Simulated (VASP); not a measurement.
Input of a VASP 6.6.1 run:

The input INCAR:

```
  PREC = Accurate
  ENCUT = 500
  EDIFF = 1E-6
  ISMEAR = 0
  SIGMA = 0.1
  LREAL = False
  LASPH = True
  NELM = 120
  ALGO = Normal
  ISIF = 2
  LWAVE = False
  LCHARG = True
  GGA = PE
  LELF = True
  LVHAR = True
  NBANDS = 43
  GGA_COMPAT = False
```

KPOINTS

```
Automatic mesh
0
Gamma
  4 4 4
```

Contents of POSCAR:

```
Mo4W
1.0
    4.4931033200      0.0000000000      0.0000000000
    0.0000000000      4.4931033200      0.0000000000
    0.0000000000      0.0000000000      4.4931033200
Mo W
4 1
Direct
    0.0000000000      0.0000000000      0.0000000000
    0.5000000000      0.5000000000      0.0000000000
    0.5000000000      0.0000000000      0.5000000000
    0.0000000000      0.5000000000      0.5000000000
    0.5000000000      0.5000000000      0.5000000000
```

Potentials or basis: VASP PAW PBE potentials, release 64 (Mo_sv, W_sv).

Command:

```console
$ cat potpaw_PBE.64/Mo_sv/POTCAR potpaw_PBE.64/W_sv/POTCAR > POTCAR
$ mpirun -np 1 vasp_std > vasp.out
```

Task: What does it give for the band gap on the k mesh?

Result: Zero (bands 35 and 36 overlap by 2.33 eV).

Task: Predict the pressure.

Result: 21.6 GPa.

Caveat: the cell stands under pressure; spin-orbit coupling is left out, which moves the levels of the heavy elements.

Timing: the PBE single point behind this (5 atoms in its input) took 44 s of wall time on one MPI rank of Intel Xeon (Emerald Rapids). The host was shared with other jobs.
